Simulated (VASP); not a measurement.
FrCl:

```
Fr Cl
1.0
     0.00000    3.61427    3.61427
     3.61427    0.00000    3.61427
     3.61427    3.61427    0.00000
Fr Cl
1 1
Direct
  0.50000 0.50000 0.50000
  0.00000 0.00000 0.00000
```

Base run:

| Quantity | Value |
| --- | --- |
| Program | VASP 6.6.1 |
| Functional | PBE |
| Potentials or basis | VASP PAW PBE potentials, release 64 (Fr_sv, Cl) |
| Cutoff | 500 eV |
| k mesh | 6 × 6 × 6 |
| Occupations | gaussian, width 0.05 eV |
| Spin | no spin polarisation |

Its results: band gap on the k mesh 4.22 eV (least direct gap 4.35 eV); pressure 0.0 GPa.

Problem. The run is repeated on the same cell with these changes: dispersion from none to D3(BJ). What comes out?

Solution. Band gap on the k mesh 4.22 eV (least direct gap 4.35 eV); pressure -0.6 GPa.

Dispersion adds attraction, which lowers the pressure at fixed volume and, as a term added to the energy, leaves the levels alone.

Caveats: spin-orbit coupling is left out, which moves the levels of the heavy elements; three body term missing (at least some runs).

A k mesh can miss the band edges.

Wall time of the runs with 2 atoms in the input: PBE single point, 58 s; PBE+D3(BJ) single point, 64 s. They ran on one MPI rank of Intel Xeon 8259CL. Launch command: `mpirun -np 1 vasp_std > vasp.out`. The times give a sense of scale, and aren't a controlled comparison. The hosts were shared, so the times are rough.
